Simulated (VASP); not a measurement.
Input of a VASP 6.6.1 run:

File INCAR:

```
  ALGO = Normal
  DIPOL = 0.5 0.5 0.500
  EDIFF = 1E-6
  ENCUT = 400
  GGA = PE
  GGA_COMPAT = False
  IDIPOL = 3
  ISIF = 2
  ISMEAR = 0
  IVDW = 12
  LASPH = True
  LCHARG = True
  LDIPOL = True
  LELF = True
  LREAL = False
  LVACPOTAV = True
  LVHAR = True
  LWAVE = False
  NBANDS = 18
  NELM = 120
  NELMDL = -8
  PREC = Accurate
  SIGMA = 0.02
```

KPOINTS

```
k-points
0
Gamma
  9 9 1
```

Contents of POSCAR:

```
HfSeS
1.0
    3.5770000000      0.0000000000      0.0000000000
   -1.7885000000      3.0977728693      0.0000000000
    0.0000000000      0.0000000000     32.0000000000
Hf S Se
1 1 1
Direct
    0.0000000000      0.0000000000      0.5023207368
    0.3333333333      0.6666666667      0.5482457479
    0.3333333333      0.6666666667      0.4493394979
```

Potentials or basis: VASP PAW PBE potentials, release 64 (Hf_pv, S, Se).

The run is started by

```sh
$ cat potpaw_PBE.64/Hf_pv/POTCAR potpaw_PBE.64/S/POTCAR potpaw_PBE.64/Se/POTCAR > POTCAR
$ mpirun -np 1 vasp_std > vasp.out
```

Task: Predict the dispersion energy per atom.

Result: -0.251 eV.

Task: Predict the band gap on the k mesh.

Result: 0.94 eV (least direct gap 1.24 eV).

Task: What does it give for the largest force?

Result: 0.652 eV/Å.

Forces in eV/Å, atoms in the order of the input:
```
Hf   0.000  0.000  0.095
S    0.000  0.000  0.556
Se   0.000  0.000 -0.652
```

Caveat: spin-orbit coupling is left out, which moves the levels of the heavy elements.

Cost: the PBE+D3(BJ) single point behind this (3 atoms in its input) took 96 s of wall time on one MPI rank of Intel Xeon 8481C. The host was shared with other jobs, which can slow a run.
